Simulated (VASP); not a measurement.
# Si2Sb2Te (P3m1) in VASP: single point with PBE

Aim: the single point of Si2Sb2Te with PBE.

Program: VASP 6.6.1. These are calculated values, not measurements. Logs are shortened: lines on timing, memory, paths and dates and some standing lists are left out, and cuts for length are marked.

## Step 1: The cell of the first run

Symmetry: P3m1, No. 156, trigonal system. Conventional cell: a = 4.037 Å, b = 4.037 Å, c = 8.820 Å, α = 90.00°, β = 90.00°, γ = 120.00°. Si (site symmetry 3m) has 3 Sb at 2.88 Å and 3 Te at 2.92 Å within 3.8 Å. Si (site symmetry 3m) has 6 Sb at 2.75 to 2.87 Å within 3.6 Å. Sb (site symmetry 3m) has 6 Si at 2.87 to 2.88 Å and 1 Te at 3.45 Å and 9 Sb at 3.90 to 4.04 Å within 4.1 Å. Within 3.6 Å of Sb (site symmetry 3m) lie 3 Si at 2.75 Å and 3 Te at 3.23 Å. Te (site symmetry 3m) has 3 Si at 2.92 Å and 4 Sb at 3.23 to 3.45 Å within 3.8 Å.

The cell was generated, and may not be a known phase.

## Step 2: Single point, PBE

Input file INCAR:

```
PREC = Accurate
ENCUT = 500
EDIFF = 1E-6
ISMEAR = 0
SIGMA = 0.2
LREAL = False
LASPH = True
NELM = 120
ALGO = Normal
ISIF = 2
LWAVE = False
LCHARG = False
GGA = PE
NBANDS = 20
GGA_COMPAT = False
```

Input file KPOINTS:

```
regular mesh
0
Gamma
  4 4 2
```

Input file POSCAR:

```
Si2Sb2Te
1.0
    4.0372814872      0.0000000000      0.0000000000
   -2.0186407436      3.4963883301      0.0000000000
    0.0000000000      0.0000000000      8.8199568879
Si Sb Te
2 2 1
Direct
    0.3333333333      0.6666666667      0.6164681682
    0.0000000000      0.0000000000      0.9970225341
    0.6666666667      0.3333333333      0.8076850293
    0.3333333333      0.6666666667      0.1622473770
    0.6666666667      0.3333333333      0.4165769015
```

Potentials or basis: VASP PAW PBE potentials, release 64 (Si, Sb, Te).

Started as:

```bash
$ cat potpaw_PBE.64/Si/POTCAR potpaw_PBE.64/Sb/POTCAR potpaw_PBE.64/Te/POTCAR > POTCAR
$ mpirun -np 1 vasp_std > vasp.out
```

OUTCAR:

```text
PREC = Accurate
   ENCUT = 500
   EDIFF = 1E-6
   ISMEAR = 0
   LREAL = False
   LASPH = True
   NELM = 120
   ISIF = 2
   GGA = PE

 ion  position               nearest neighbor table
   1  0.333  0.667  0.616-   3 2.88   3 2.88   3 2.88   5 2.92   5 2.92   5 2.92
   2  0.000  0.000  0.997-   4 2.75   4 2.75   4 2.75   3 2.87   3 2.87   3 2.87
   3  0.667  0.333  0.808-   2 2.87   2 2.87   2 2.87   1 2.88   1 2.88   1 2.88   5 3.45
   4  0.333  0.667  0.162-   2 2.75   2 2.75   2 2.75   5 3.23   5 3.23   5 3.23
   5  0.667  0.333  0.417-   1 2.92   1 2.92   1 2.92   4 3.23   4 3.23   4 3.23   3 3.45

  LATTYP: Found a hexagonal cell.
 ALAT       =     4.0372814872
 C/A-ratio  =     2.1846276798

  Lattice vectors:

 A1 = (   4.0372814872,   0.0000000000,   0.0000000000)
 A2 = (  -2.0186407436,   3.4963883301,   0.0000000000)
 A3 = (   0.0000000000,   0.0000000000,   8.8199568879)

Analysis of symmetry for initial positions (statically):
=====================================================================
 Subroutine PRICEL returns:
 Original cell was already a primitive cell.

 Routine SETGRP: Setting up the symmetry group for a
 hexagonal supercell.

 Subroutine GETGRP returns: Found  6 space group operations
 (whereof  6 operations were pure point group operations)
 out of a pool of 24 trial point group operations.

The static configuration has the point symmetry C_3v.

Analysis of symmetry for dynamics (positions and initial velocities):
=====================================================================
 Subroutine PRICEL returns:
 Original cell was already a primitive cell.

 Routine SETGRP: Setting up the symmetry group for a
 hexagonal supercell.

 Subroutine GETGRP returns: Found  6 space group operations
 (whereof  6 operations were pure point group operations)
 out of a pool of 24 trial point group operations.

The dynamic configuration has the point symmetry C_3v.

 Subroutine INISYM returns: Found  6 space group operations
 (whereof  6 operations are pure point group operations),
 and found     1 'primitive' translations

----------------------------------------------------------------------------------------

                                     Primitive cell

  volume of cell :     124.5017

  direct lattice vectors                    reciprocal lattice vectors
     4.037281487  0.000000000  0.000000000     0.247691424  0.143004710  0.000000000
    -2.018640744  3.496388330  0.000000000     0.000000000  0.286009420  0.000000000
     0.000000000  0.000000000  8.819956888     0.000000000  0.000000000  0.113379239

  length of vectors
     4.037281487  4.037281487  8.819956888     0.286009420  0.286009420  0.113379239

  position of ions in fractional coordinates (direct lattice)
     0.333333333  0.666666667  0.616468168
     0.000000000  0.000000000  0.997022534
     0.666666667  0.333333333  0.807685029
     0.333333333  0.666666667  0.162247377
     0.666666667  0.333333333  0.416576902

  ion indices of the primitive-cell ions
   primitive index   ion index
                 1           1
                 2           2
                 3           3
                 4           4
                 5           5

----------------------------------------------------------------------------------------

 KPOINTS: regular mesh

Automatic generation of k-mesh.
 Grid dimensions read from file:
 generate k-points for:    4    4    2

 Generating k-lattice:

  Cartesian coordinates                     Fractional coordinates (reciprocal lattice)
     0.061922856  0.035751178  0.000000000     0.250000000  0.000000000  0.000000000
     0.000000000  0.071502355  0.000000000     0.000000000  0.250000000  0.000000000
     0.000000000  0.000000000  0.056689620     0.000000000  0.000000000  0.500000000

  Length of vectors
     0.071502355  0.071502355  0.056689620

  Shift w.r.t. Gamma in fractional coordinates (k-lattice)
     0.000000000  0.000000000  0.000000000

 Subroutine IBZKPT returns following result:
 ===========================================

 Found      8 irreducible k-points:

 Following reciprocal coordinates:
            Coordinates               Weight
  0.000000  0.000000  0.000000      1.000000
  0.250000  0.000000  0.000000      6.000000
  0.500000  0.000000  0.000000      3.000000
  0.250000  0.250000  0.000000      6.000000
  0.000000  0.000000  0.500000      1.000000
  0.250000  0.000000  0.500000      6.000000
  0.500000  0.000000  0.500000      3.000000
  0.250000  0.250000  0.500000      6.000000
   k-points           NKPTS =      8   k-points in BZ     NKDIM =      8   number of bands    NBANDS=     20
   number of dos      NEDOS =    301   number of ions     NIONS =      5
   total plane-waves  NPLWV =  57600
   dimension x,y,z NGX =    30 NGY =   30 NGZ =   64
   dimension x,y,z NGXF=    60 NGYF=   60 NGZF=  128
   ions per type =               2   2   1
   NGX,Y,Z   is equivalent  to a cutoff of  12.35, 12.35, 12.06 a.u.
   NGXF,Y,Z  is equivalent  to a cutoff of  24.71, 24.71, 24.13 a.u.
 SYSTEM =  unknown system
   PREC   = accura    normal or accurate (medium, high low for compatibility)
   ISTART =      0    job   : 0-new  1-cont  2-samecut
   ICHARG =      2    charge: 1-file 2-atom 10-const
   ISPIN  =      1    spin polarized calculation?
   LNONCOLLINEAR =      F non collinear calculations
   LSORBIT =      F    spin-orbit coupling
   LASPH  =      T    aspherical Exc in radial PAW
   ENCUT  =  500.0 eV  36.75 Ry    6.06 a.u.   7.36  7.36 16.08*2*pi/ulx,y,z
   NELM   =    120;   NELMIN=  2; NELMDL= -5     # of ELM steps
   EDIFF  = 0.1E-05   stopping-criterion for ELM
   LREAL  =      F    real-space projection
   EDIFFG = 0.1E-04   stopping-criterion for IOM
   NSW    =      0    number of steps for IOM
   IBRION =     -1    ionic relax: 0-MD 1-quasi-New 2-CG
   NFREE  =      0    steps in history (QN), initial steepest desc. (CG)
   ISIF   =      2    stress and relaxation
   ISYM   =      2    0-nonsym 1-usesym 2-fastsym
   POTIM  = 0.5000    time-step for ionic-motion
   TEBEG  =    0.0;   TEEND  =   0.0 temperature during run
   PSTRESS=    0.0 pullay stress
   NELECT =      24.0000    total number of electrons
   NUPDOWN=      -1.0000    fix difference up-down
   EMIN   =  10.00;   EMAX   =-10.00  energy-range for DOS
   EFERMI =   0.00;   METHOD = LEGACY
   ISMEAR =     0;   SIGMA  =   0.20  broadening in eV -4-tet -1-fermi 0-gaus
   EFERMI_NEDOS =   21; number of points for ismear=-14 and -15
   IALGO  =     38    algorithm
   IMIX   =      4    mixing-type and parameters
     AMIX     =   0.40;   BMIX     =  1.00
     AMIX_MAG =   1.60;   BMIX_MAG =  1.00
  volume/ion in A,a.u.               =      24.90       168.04
  Fermi-wavevector in a.u.,A,eV,Ry     =   0.945700  1.787114 12.168358  0.894349
  Thomas-Fermi vector in A             =   2.073627
   LORBIT       =      0    0 simple, 1 ext, 2 COOP (PROOUT), +10 PAW based schemes
   GGA     = PE    functional components
   LHFCALC =     F    Hartree Fock is set to
   AEXX    =    0.0000 exact exchange contribution
   IVDW    =     0    specifies the selected vdW correction
   LEPSILON=     F    determine dielectric tensor
   LRPA    =     F    only Hartree local field effects (RPA)
 non-spin polarized calculation
 Gauss-broadening in eV      SIGMA  =   0.20
  energy-cutoff  :      500.00
  volume of cell :      124.50
 maximum number of plane-waves:      3176
 NGX is ok and might be reduce to    30

 number of electron      23.9999999 magnetization

 Free energy of the ion-electron system (eV)
  ---------------------------------------------------
  ext. energy  EPLUGINS =         0.00000000
  ---------------------------------------------------
  free energy    TOTEN  =       -20.81968237 eV

  energy without entropy =      -20.77742540  energy(sigma->0) =      -20.79855388

 E-fermi :   7.3765     XC(G=0):  -9.8553

 val. band max:        7.3421600773   @ k =   0.2500   0.2500   0.0000
 cond. band min:       7.4073172546   @ k =   0.0000   0.0000   0.0000
 fundamental gap:      0.0651571773
 Fermi energy:         7.3765373562

 k-point     1 :       0.0000    0.0000    0.0000
  band No.  band energies     occupation
      1      -5.7604      2.00000
      2      -4.1528      2.00000
      3      -3.3831      2.00000
      4       1.3020      2.00000
      5       2.3385      2.00000
      6       5.7943      2.00000
[... 12 lines left out ...]
     19      10.5488      0.00000
     20      12.1431      0.00000

 k-point     2 :       0.2500    0.0000    0.0000
  band No.  band energies     occupation
      1      -5.1695      2.00000
      2      -3.5648      2.00000
      3      -2.7749      2.00000
      4       0.6744      2.00000
      5       2.0346      2.00000
      6       3.5738      2.00000
[... 12 lines left out ...]
     19      11.7672      0.00000
     20      12.3018      0.00000

 k-point     3 :       0.5000    0.0000    0.0000
  band No.  band energies     occupation
      1      -4.2196      2.00000
      2      -2.3243      2.00000
      3      -2.2142      2.00000
      4      -0.6751      2.00000
      5       0.2785      2.00000
      6       1.7733      2.00000
[... 12 lines left out ...]
     19      12.3584      0.00000
     20      12.6581      0.00000

 k-point     4 :       0.2500    0.2500    0.0000
  band No.  band energies     occupation
      1      -4.2769      2.00000
      2      -2.5661      2.00000
      3      -1.9215      2.00000
      4      -0.2615      2.00000
      5       0.2300      2.00000
      6       2.4973      2.00000
[... 12 lines left out ...]
     19      12.3182      0.00000
     20      12.6322      0.00000

 k-point     5 :       0.0000    0.0000    0.5000
  band No.  band energies     occupation
      1      -5.5689      2.00000
      2      -4.8719      2.00000
      3      -2.2383      2.00000
      4      -0.4207      2.00000
      5       4.4002      2.00000
      6       5.5234      2.00000
[... 12 lines left out ...]
     19      10.7875      0.00000
     20      11.3083      0.00000

 k-point     6 :       0.2500    0.0000    0.5000
  band No.  band energies     occupation
      1      -5.0239      2.00000
      2      -4.1706      2.00000
      3      -1.8671      2.00000
      4       0.0725      2.00000
      5       1.7076      2.00000
      6       2.9915      2.00000
[... 12 lines left out ...]
     19      11.8094      0.00000
     20      12.5657      0.00000

 k-point     7 :       0.5000    0.0000    0.5000
  band No.  band energies     occupation
      1      -4.1869      2.00000
      2      -2.4826      2.00000
      3      -2.1898      2.00000
      4      -0.7477      2.00000
      5       0.6440      2.00000
      6       2.4801      2.00000
[... 12 lines left out ...]
     19      12.0389      0.00000
     20      12.7235      0.00000

 k-point     8 :       0.2500    0.2500    0.5000
  band No.  band energies     occupation
      1      -4.2242      2.00000
      2      -2.8672      2.00000
      3      -1.6430      2.00000
      4      -0.0852      2.00000
      5       0.1159      2.00000
      6       2.5312      2.00000
[... 12 lines left out ...]
     19      12.5978      0.00000
     20      12.9828      0.00000

------------------------ aborting loop because EDIFF is reached ----------------------------------------

  FORCE on cell =-STRESS in cart. coord.  units (eV):
  Direction    XX          YY          ZZ          XY          YZ          ZX
  --------------------------------------------------------------------------------------
  -------------------------------------------------------------------------------------
  Total        0.0143040      0.0143040     -0.0407474      0.0000000      0.0000000      0.0000000
  in kB        0.1840739      0.1840739     -0.5243670      0.0000000      0.0000000      0.0000000
  external PRESSURE =      -0.0520730 kB  Pullay stress =       0.0000000 kB

 VOLUME and BASIS-vectors are now :
 -----------------------------------------------------------------------------
  energy-cutoff  :      500.00
  volume of cell :      124.50
      direct lattice vectors                 reciprocal lattice vectors
     4.037281487  0.000000000  0.000000000     0.247691424  0.143004710  0.000000000
    -2.018640744  3.496388330  0.000000000     0.000000000  0.286009420  0.000000000
     0.000000000  0.000000000  8.819956888     0.000000000  0.000000000  0.113379239

 POSITION                                       TOTAL-FORCE (eV/Angst)
 -----------------------------------------------------------------------------------
     -0.00000      2.33093      5.43722        -0.000000      0.000000      0.010039
      0.00000      0.00000      8.79370        -0.000000      0.000000     -0.033934
      2.01864      1.16546      7.12375         0.000000     -0.000000     -0.027742
     -0.00000      2.33093      1.43101         0.000000      0.000000      0.032042
      2.01864      1.16546      3.67419         0.000000      0.000000      0.019595
 -----------------------------------------------------------------------------------
    total drift:                                0.000000     -0.000000      0.000111

  FREE ENERGIE OF THE ION-ELECTRON SYSTEM (eV)
  ---------------------------------------------------
  free  energy   TOTEN  =       -20.8196823676 eV

  energy  without entropy=      -20.7774254022  energy(sigma->0) =      -20.79855388
```

Run time: 15 s. Hardware: 1 thread of Intel Xeon 8481C, shared host; peak memory 0.24 GiB.

Results:

```
Free energy            : -20.8197 eV
Pressure               : 0.0 GPa
Largest force          : 0.034 eV/Å
Band gap on the k mesh : zero (bands 12 and 13 overlap by 1.43 eV)
```

Forces on the atoms (eV/Å):
```
Si   0.000  0.000  0.010
Si   0.000  0.000 -0.034
Sb   0.000  0.000 -0.028
Sb   0.000  0.000  0.032
Te   0.000  0.000  0.020
```

Caveat: the k points lie up to 0.45 Å⁻¹ apart, too coarse for converged energies and pressures of a metal; spin-orbit coupling is left out, which moves the levels of the heavy elements.

The gap in the log of VASP goes by the Fermi energy; the results here count the filled bands.